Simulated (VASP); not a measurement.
## BaRh2: single point with LDA

Crystal: BaRh2.

```xyz
6
Lattice="0.0000 3.9574 3.9574 3.9574 0.0000 3.9574 3.9574 3.9574 0.0000" Properties=species:S:1:pos:R:3 pbc="T T T"
Ba    3.9574    3.9574    3.9574
Ba    5.9361    5.9361    5.9361
Rh    2.9681    2.9681    0.9894
Rh    2.9681    0.9894    2.9681
Rh    0.9894    0.9894    0.9894
Rh    0.9894    2.9581    2.9681
```

* Program: VASP 6.6.1
* Task: single point
* Functional: LDA
* Potentials or basis: VASP PAW LDA potentials, release 64 (Ba_sv, Rh_pv)
* Cutoff: 520 eV
* k mesh: 5 × 5 × 5
* Occupations: methfessel-paxton, width 0.1 eV
* Spin: no spin polarisation
* Dipole correction: no
* Further INCAR settings: ALGO = Normal; EDIFF = 1e-07; NBANDS = 49

- Pressure: -7.0 GPa
- Largest force: 0.025 eV/Å
- Band gap on the k mesh: zero (bands 40 and 41 overlap by 0.72 eV)

Forces on the atoms (eV/Å):
```
Ba  -0.005 -0.009  0.005
Ba  -0.005 -0.009  0.005
Rh   0.009  0.003 -0.009
Rh   0.007 -0.005  0.009
Rh  -0.009 -0.005 -0.007
Rh   0.003  0.025 -0.003
```

Levels at points of the mesh, in eV from the Fermi level:
```csv
k point,band 37,band 38,band 39,band 40,band 41,band 42,band 43,band 44
"(0.00, 0.00, 0.00)",-0.22,-0.22,0.58,0.58,1.37,1.37,1.37,2.19
```

Run time: 4.4 min on 1 thread of Intel(R) Xeon(R) Platinum 8488C (Sapphire Rapids) (shared host), peak memory 0.33 GiB.

Caveat: the cell stands under tension; spin-orbit coupling is left out, which moves the levels of the heavy elements.
